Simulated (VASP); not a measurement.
# Ti5WC6 (P4/mmm) in VASP: single point with PBE

Aim: the single point of Ti5WC6 with PBE.

Everything below comes from runs of VASP 6.6.1. Logs are shortened: lines on timing, memory, paths and dates and some standing lists are left out, and cuts for length are marked.

## 1. The cell of the first run

The structure is tetragonal, space group P4/mmm (No. 123). The conventional cell has a = 3.069 Å, b = 3.069 Å, c = 12.988 Å, α = 90.00°, β = 90.00°, γ = 90.00°. Within 2.8 Å of Ti (site symmetry 4mm) lie 6 C at 2.12 to 2.20 Å. Ti (site symmetry 4mm) has 6 C at 2.15 to 2.19 Å within 2.8 Å. Within 2.9 Å of Ti (site symmetry 4/mmm) lie 6 C at 2.17 Å. W (site symmetry 4/mmm) has 6 C at 2.15 to 2.17 Å within 2.9 Å. Within 2.8 Å of C (site symmetry 4mm) lie 6 Ti at 2.12 to 2.17 Å. Within 2.8 Å of C (site symmetry 4/mmm) lie 6 Ti at 2.15 to 2.17 Å. C (site symmetry 4mm) has 1 W at 2.15 Å and 5 Ti at 2.17 to 2.19 Å within 2.9 Å. Within 2.9 Å of C (site symmetry 4/mmm) lie 4 W at 2.17 Å and 2 Ti at 2.20 Å.

## 2. Single point, PBE

Input file INCAR:

```
SYSTEM = Ti5WC6
  PREC = Accurate
  ENCUT = 520
  EDIFF = 1E-6
  ISMEAR = 0
  SIGMA = 0.1
  LREAL = .False.
  LASPH = .True.
  NELM = 80
  ALGO = Normal
  ISIF = 2
  LWAVE = .False.
  LCHARG = .False.
  GGA = PE
  NBANDS = 61
```

Input file KPOINTS:

```
regular mesh
0
Gamma
  12 12 4
  0 0 0
```

Input file POSCAR:

```
Ti5WC6
1.0
    3.0690642104      0.0000000000      0.0000000000
    0.0000000000      3.0690642104      0.0000000000
    0.0000000000      0.0000000000     12.9884289221
Ti W C
5 1 6
Direct
    0.0000000000      0.0000000000      0.8303965353
    0.5000000000      0.5000000000      0.6656255558
    0.0000000000      0.0000000000      0.5000000000
    0.5000000000      0.5000000000      0.3343744442
    0.0000000000      0.0000000000      0.1696034647
    0.5000000000      0.5000000000      0.0000000000
    0.0000000000      0.0000000000      0.6668028966
    0.5000000000      0.5000000000      0.5000000000
    0.0000000000      0.0000000000      0.3331971034
    0.5000000000      0.5000000000      0.1659063914
    0.0000000000      0.0000000000      0.0000000000
    0.5000000000      0.5000000000      0.8340936086
```

Potentials or basis: VASP PAW PBE potentials, release 64 (Ti_sv, W_sv, C).

Started as:

```sh
$ cat potpaw_PBE.64/Ti_sv/POTCAR potpaw_PBE.64/W_sv/POTCAR potpaw_PBE.64/C/POTCAR > POTCAR
$ mpirun -np 1 vasp_std > vasp.out
```

OUTCAR:

```text
SYSTEM = Ti5WC6
   PREC = Accurate
   ENCUT = 520
   EDIFF = 1E-6
   ISMEAR = 0
   LREAL = .False.
   LASPH = .True.
   NELM = 80
   ISIF = 2
   GGA = PE

 ion  position               nearest neighbor table
   1  0.000  0.000  0.830-   7 2.12  12 2.17  12 2.17  12 2.17  12 2.17  11 2.20   6 3.09   6 3.09
                             6 3.09   6 3.09
   2  0.500  0.500  0.666-   8 2.15   7 2.17   7 2.17   7 2.17   7 2.17  12 2.19
   3  0.000  0.000  0.500-   7 2.17   9 2.17   8 2.17   8 2.17   8 2.17   8 2.17
   4  0.500  0.500  0.334-   8 2.15   9 2.17   9 2.17   9 2.17   9 2.17  10 2.19
   5  0.000  0.000  0.170-   9 2.12  10 2.17  10 2.17  10 2.17  10 2.17  11 2.20   6 3.09   6 3.09
                             6 3.09   6 3.09
   6  0.500  0.500  0.000-  10 2.15  12 2.15  11 2.17  11 2.17  11 2.17  11 2.17   5 3.09   5 3.09
                             1 3.09   5 3.09   1 3.09   1 3.09   5 3.09   1 3.09
   7  0.000  0.000  0.667-   1 2.12   3 2.17   2 2.17   2 2.17   2 2.17   2 2.17
   8  0.500  0.500  0.500-   2 2.15   4 2.15   3 2.17   3 2.17   3 2.17   3 2.17
   9  0.000  0.000  0.333-   5 2.12   3 2.17   4 2.17   4 2.17   4 2.17   4 2.17
  10  0.500  0.500  0.166-   6 2.15   5 2.17   5 2.17   5 2.17   5 2.17   4 2.19
  11  0.000  0.000  0.000-   6 2.17   6 2.17   6 2.17   6 2.17   1 2.20   5 2.20
  12  0.500  0.500  0.834-   6 2.15   1 2.17   1 2.17   1 2.17   1 2.17   2 2.19

  LATTYP: Found a simple tetragonal cell.
 ALAT       =     3.0690642104
 C/A-ratio  =     4.2320486089

  Lattice vectors:

 A1 = (   3.0690642104,   0.0000000000,   0.0000000000)
 A2 = (   0.0000000000,   3.0690642104,   0.0000000000)
 A3 = (   0.0000000000,   0.0000000000,  12.9884289221)

Analysis of symmetry for initial positions (statically):
=====================================================================
 Subroutine PRICEL returns:
 Original cell was already a primitive cell.

 Routine SETGRP: Setting up the symmetry group for a
 simple tetragonal supercell.

 Subroutine GETGRP returns: Found 16 space group operations
 (whereof 16 operations were pure point group operations)
 out of a pool of 16 trial point group operations.

The static configuration has the point symmetry D_4h.

Analysis of symmetry for dynamics (positions and initial velocities):
=====================================================================
 Subroutine PRICEL returns:
 Original cell was already a primitive cell.

 Routine SETGRP: Setting up the symmetry group for a
 simple tetragonal supercell.

 Subroutine GETGRP returns: Found 16 space group operations
 (whereof 16 operations were pure point group operations)
 out of a pool of 16 trial point group operations.

The dynamic configuration has the point symmetry D_4h.

 Subroutine INISYM returns: Found 16 space group operations
 (whereof 16 operations are pure point group operations),
 and found     1 'primitive' translations

----------------------------------------------------------------------------------------

                                     Primitive cell

  volume of cell :     122.3400

  direct lattice vectors                    reciprocal lattice vectors
     3.069064210  0.000000000  0.000000000     0.325832218  0.000000000  0.000000000
     0.000000000  3.069064210  0.000000000     0.000000000  0.325832218  0.000000000
     0.000000000  0.000000000 12.988428922     0.000000000  0.000000000  0.076991606

  length of vectors
     3.069064210  3.069064210 12.988428922     0.325832218  0.325832218  0.076991606

  position of ions in fractional coordinates (direct lattice)
     0.000000000  0.000000000  0.830396535
     0.500000000  0.500000000  0.665625556
     0.000000000  0.000000000  0.500000000
     0.500000000  0.500000000  0.334374444
     0.000000000  0.000000000  0.169603465
     0.500000000  0.500000000  0.000000000
     0.000000000  0.000000000  0.666802897
     0.500000000  0.500000000  0.500000000
     0.000000000  0.000000000  0.333197103
     0.500000000  0.500000000  0.165906391
     0.000000000  0.000000000  0.000000000
     0.500000000  0.500000000  0.834093609

  ion indices of the primitive-cell ions
   primitive index   ion index
                 1           1
                 2           2
                 3           3
                 4           4
                 5           5
                 6           6
                 7           7
                 8           8
                 9           9
                10          10
                11          11
                12          12

----------------------------------------------------------------------------------------

 KPOINTS: regular mesh

Automatic generation of k-mesh.
 Grid dimensions read from file:
 generate k-points for:   12   12    4

 Generating k-lattice:

  Cartesian coordinates                     Fractional coordinates (reciprocal lattice)
     0.027152685  0.000000000  0.000000000     0.083333333  0.000000000  0.000000000
     0.000000000  0.027152685  0.000000000     0.000000000  0.083333333  0.000000000
     0.000000000  0.000000000  0.019247901     0.000000000  0.000000000  0.250000000

  Length of vectors
     0.027152685  0.027152685  0.019247901

  Shift w.r.t. Gamma in fractional coordinates (k-lattice)
     0.000000000  0.000000000  0.000000000

 Subroutine IBZKPT returns following result:
 ===========================================

 Found     84 irreducible k-points:

 Following reciprocal coordinates:
            Coordinates               Weight
  0.000000  0.000000  0.000000      1.000000
  0.083333  0.000000  0.000000      4.000000
  0.166667  0.000000  0.000000      4.000000
  0.250000  0.000000  0.000000      4.000000
  0.333333  0.000000  0.000000      4.000000
  0.416667  0.000000  0.000000      4.000000
[... 16 lines left out ...]
  0.333333  0.333333  0.000000      4.000000
  0.416667  0.333333  0.000000      8.000000
 [... further k-points ...]
   k-points           NKPTS =     84   k-points in BZ     NKDIM =     84   number of bands    NBANDS=     61
   number of dos      NEDOS =    301   number of ions     NIONS =     12
   total plane-waves  NPLWV =  56448
   dimension x,y,z NGX =    24 NGY =   24 NGZ =   98
   dimension x,y,z NGXF=    48 NGYF=   48 NGZF=  196
   ions per type =               5   1   6
   NGX,Y,Z   is equivalent  to a cutoff of  13.00, 13.00, 12.54 a.u.
   NGXF,Y,Z  is equivalent  to a cutoff of  26.00, 26.00, 25.09 a.u.
 SYSTEM =  Ti5WC6
   PREC   = accura    normal or accurate (medium, high low for compatibility)
   ISTART =      0    job   : 0-new  1-cont  2-samecut
   ICHARG =      2    charge: 1-file 2-atom 10-const
   ISPIN  =      1    spin polarized calculation?
   LNONCOLLINEAR =      F non collinear calculations
   LSORBIT =      F    spin-orbit coupling
   LASPH  =      T    aspherical Exc in radial PAW
   ENCUT  =  520.0 eV  38.22 Ry    6.18 a.u.   5.71  5.71 24.15*2*pi/ulx,y,z
   NELM   =     80;   NELMIN=  2; NELMDL= -5     # of ELM steps
   EDIFF  = 0.1E-05   stopping-criterion for ELM
   LREAL  =      F    real-space projection
   EDIFFG = 0.1E-04   stopping-criterion for IOM
   NSW    =      0    number of steps for IOM
   IBRION =     -1    ionic relax: 0-MD 1-quasi-New 2-CG
   NFREE  =      0    steps in history (QN), initial steepest desc. (CG)
   ISIF   =      2    stress and relaxation
   ISYM   =      2    0-nonsym 1-usesym 2-fastsym
   POTIM  = 0.5000    time-step for ionic-motion
   TEBEG  =    0.0;   TEEND  =   0.0 temperature during run
   PSTRESS=    0.0 pullay stress
   NELECT =      98.0000    total number of electrons
   NUPDOWN=      -1.0000    fix difference up-down
   EMIN   =  10.00;   EMAX   =-10.00  energy-range for DOS
   EFERMI =   0.00;   METHOD = LEGACY
   ISMEAR =     0;   SIGMA  =   0.10  broadening in eV -4-tet -1-fermi 0-gaus
   EFERMI_NEDOS =   21; number of points for ismear=-14 and -15
   IALGO  =     38    algorithm
   IMIX   =      4    mixing-type and parameters
     AMIX     =   0.40;   BMIX     =  1.00
     AMIX_MAG =   1.60;   BMIX_MAG =  1.00
  volume/ion in A,a.u.               =      10.20        68.80
  Fermi-wavevector in a.u.,A,eV,Ry     =   1.520410  2.873158 31.451853  2.311646
  Thomas-Fermi vector in A             =   2.629264
   LORBIT       =      0    0 simple, 1 ext, 2 COOP (PROOUT), +10 PAW based schemes
   GGA     = PE    functional components
   LHFCALC =     F    Hartree Fock is set to
   AEXX    =    0.0000 exact exchange contribution
   IVDW    =     0    specifies the selected vdW correction
   LEPSILON=     F    determine dielectric tensor
   LRPA    =     F    only Hartree local field effects (RPA)
 non-spin polarized calculation
 Gauss-broadening in eV      SIGMA  =   0.10
  energy-cutoff  :      520.00
  volume of cell :      122.34
 maximum number of plane-waves:      3332
 NGX is ok and might be reduce to    24

 number of electron      98.0000027 magnetization

 Free energy of the ion-electron system (eV)
  ---------------------------------------------------
  ext. energy  EPLUGINS =         0.00000000
  ---------------------------------------------------
  free energy    TOTEN  =      -115.80946073 eV

  energy without entropy =     -115.79263398  energy(sigma->0) =     -115.80104735

 E-fermi :  10.1644     XC(G=0): -12.8880

 val. band max:       10.1635194492   @ k =   0.2500   0.0833   0.2500
 cond. band min:      10.1674585060   @ k =   0.0833   0.0000   0.2500
 fundamental gap:      0.0039390569
 Fermi energy:        10.1644077854

 k-point     1 :       0.0000    0.0000    0.0000
  band No.  band energies     occupation
      1     -65.1183      2.00000
      2     -46.8662      2.00000
      3     -46.8661      2.00000
      4     -46.5930      2.00000
      5     -46.5776      2.00000
      6     -46.4985      2.00000
[... 53 lines left out ...]
     60      11.6978      0.00000
     61      12.0632      0.00000

 k-point     2 :       0.0833    0.0000    0.0000
  band No.  band energies     occupation
      1     -65.1174      2.00000
      2     -46.8644      2.00000
      3     -46.8643      2.00000
      4     -46.5907      2.00000
      5     -46.5762      2.00000
      6     -46.4978      2.00000
[... 1406 lines left out ...]
      5     -46.5400      2.00000
      6     -46.4739      2.00000
[... 53 lines left out ...]
     60      13.1128      0.00000
     61      13.2875      0.00000

 [... further k-points ...]
[... 5 lines left out ...]
  --------------------------------------------------------------------------------------
  -------------------------------------------------------------------------------------
  Total        0.2527696      0.2527696      0.2517955      0.0000000     -0.0000000     -0.0000000
  in kB        3.3102963      3.3102963      3.2975394      0.0000000     -0.0000000     -0.0000000
  external PRESSURE =       3.3060440 kB  Pullay stress =       0.0000000 kB

 VOLUME and BASIS-vectors are now :
 -----------------------------------------------------------------------------
  energy-cutoff  :      520.00
  volume of cell :      122.34
      direct lattice vectors                 reciprocal lattice vectors
     3.069064210  0.000000000  0.000000000     0.325832218  0.000000000  0.000000000
     0.000000000  3.069064210  0.000000000     0.000000000  0.325832218  0.000000000
     0.000000000  0.000000000 12.988428922     0.000000000  0.000000000  0.076991606

 POSITION                                       TOTAL-FORCE (eV/Angst)
 -----------------------------------------------------------------------------------
      0.00000      0.00000     10.78555         0.000000      0.000000     -0.011139
      1.53453      1.53453      8.64543        -0.000000     -0.000000      0.000616
      0.00000      0.00000      6.49421        -0.000000      0.000000     -0.000000
      1.53453      1.53453      4.34300        -0.000000      0.000000     -0.000616
      0.00000      0.00000      2.20288        -0.000000     -0.000000      0.011139
      1.53453      1.53453      0.00000        -0.000000      0.000000     -0.000000
      0.00000      0.00000      8.66072         0.000000      0.000000      0.001514
      1.53453      1.53453      6.49421        -0.000000      0.000000     -0.000000
      0.00000      0.00000      4.32771        -0.000000      0.000000     -0.001514
      1.53453      1.53453      2.15486        -0.000000      0.000000      0.011523
      0.00000      0.00000      0.00000        -0.000000      0.000000     -0.000000
      1.53453      1.53453     10.83357        -0.000000      0.000000     -0.011523
 -----------------------------------------------------------------------------------
    total drift:                                0.000000     -0.000000      0.000000

  FREE ENERGIE OF THE ION-ELECTRON SYSTEM (eV)
  ---------------------------------------------------
  free  energy   TOTEN  =      -115.8094607257 eV

  energy  without entropy=     -115.7926339812  energy(sigma->0) =     -115.80104735
```

Run time: 21 min. Hardware: 1 thread of Intel Xeon 8481C, shared host; peak memory 0.58 GiB.

What came out:

```
Free energy            : -115.8095 eV
Pressure               : 0.3 GPa
Largest force          : 0.012 eV/Å
Band gap on the k mesh : zero (bands 49 and 50 overlap by 1.47 eV)
```

Forces on the atoms (eV/Å):
```
Ti   0.000  0.000 -0.011
Ti   0.000  0.000  0.001
Ti   0.000  0.000  0.000
Ti   0.000  0.000 -0.001
Ti   0.000  0.000  0.011
W    0.000  0.000  0.000
C    0.000  0.000  0.002
C    0.000  0.000  0.000
C    0.000  0.000 -0.002
C    0.000  0.000  0.012
C    0.000  0.000  0.000
C    0.000  0.000 -0.012
```

Caveat: spin-orbit coupling is left out, which moves the levels of the heavy elements.
